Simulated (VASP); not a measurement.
A run of VASP 6.6.1 is set up as follows.

Contents of INCAR:

```
ALGO = Normal
EDIFF = 1E-6
ENCUT = 520
GGA = PS
GGA_COMPAT = False
ISIF = 2
ISMEAR = -1
ISYM = 0
LASPH = True
LCHARG = False
LREAL = False
LWAVE = False
NBANDS = 116
NELECT = 194.0
NELM = 120
PREC = Accurate
SIGMA = 0.05
```

File KPOINTS:

```
Automatic mesh
0
Gamma
  1 1 1
  0.25 0.25 0.25
```

The input POSCAR:

```
Ca7MoF16
1.0
   10.8426760000      0.0000000000      0.0000000000
    0.0000000000      5.4213380000      0.0000000000
    0.0000000000      0.0000000000      5.4213380000
F Ca Mo
16 7 1
Direct
    0.3813530000      0.2582650000      0.2638230000
    0.8759570000      0.2294180000      0.2605410000
    0.1336290000      0.7490700000      0.2545250000
    0.6231340000      0.7504950000      0.2355240000
    0.1262280000      0.2482150000      0.7800330000
    0.6246420000      0.2468780000      0.7818940000
    0.1293200000      0.2457980000      0.2501590000
    0.6188470000      0.2503460000      0.2551890000
    0.3694750000      0.7561150000      0.7169560000
    0.8720990000      0.7548920000      0.7479950000
    0.3750890000      0.7382870000      0.2677200000
    0.8728470000      0.7743510000      0.2642910000
    0.3744420000      0.2624990000      0.7556850000
    0.8775750000      0.2411440000      0.7518560000
    0.1359890000      0.7535890000      0.7485020000
    0.6205710000      0.7648430000      0.7573500000
    0.0041750000      0.9997520000      0.9799560000
    0.4993330000      0.9822590000      0.9981280000
    0.2432110000      0.4964930000      0.0160800000
    0.7407900000      0.5139420000      0.0033930000
    0.2635580000      0.0066230000      0.4893500000
    0.7421540000      0.0099990000      0.4927970000
    0.0084630000      0.4899320000      0.4957700000
    0.4912260000      0.4878910000      0.5022070000
```

Potentials or basis: VASP PAW PBE potentials, release 64 (F, Ca_sv, Mo_sv).

The run is started by

```console
$ cat potpaw_PBE.64/F/POTCAR potpaw_PBE.64/Ca_sv/POTCAR potpaw_PBE.64/Mo_sv/POTCAR > POTCAR
$ mpirun -np 1 vasp_std > vasp.out
```

**Question.** What does it give for the largest force?

**Answer.** 3.599 eV/Å.

Forces on the atoms (eV/Å):
```
F    1.479  1.127  0.870
F   -0.445  0.821 -0.297
F    0.235  0.086 -0.043
F   -1.536 -0.812  1.567
F    0.816  0.349 -0.949
F   -1.561  0.999 -1.640
F    0.556 -0.077  0.428
F   -1.635  1.291  1.365
F    2.242 -1.848  0.212
F   -0.425 -0.365  0.119
F    1.855 -1.306  0.280
F   -0.303 -0.801 -0.346
F    1.692  1.074 -1.270
F   -0.665  0.451 -0.077
F    0.212 -0.144 -0.021
F   -1.255 -1.455 -1.429
Ca  -0.426 -0.443  0.723
Ca  -0.138  0.448  0.000
Ca  -1.660  0.363 -0.587
Ca   2.894 -0.329 -0.208
Ca  -3.580 -0.007  0.377
Ca   2.387 -0.294  0.569
Ca  -0.528  0.334  0.341
Mo  -0.212  0.539  0.017
```

Caveat: the k points lie up to 0.58 Å⁻¹ apart; the cell carries a net charge on a neutralising background, which shifts energy and pressure; the PAW data sets were made with another functional, which shifts forces and pressure a little.

Run time: the PBEsol single point behind this (24 atoms in its input) took 12 min (wall time) on one MPI rank of Intel Xeon 8259CL. The host was shared with other jobs, which can slow a run.
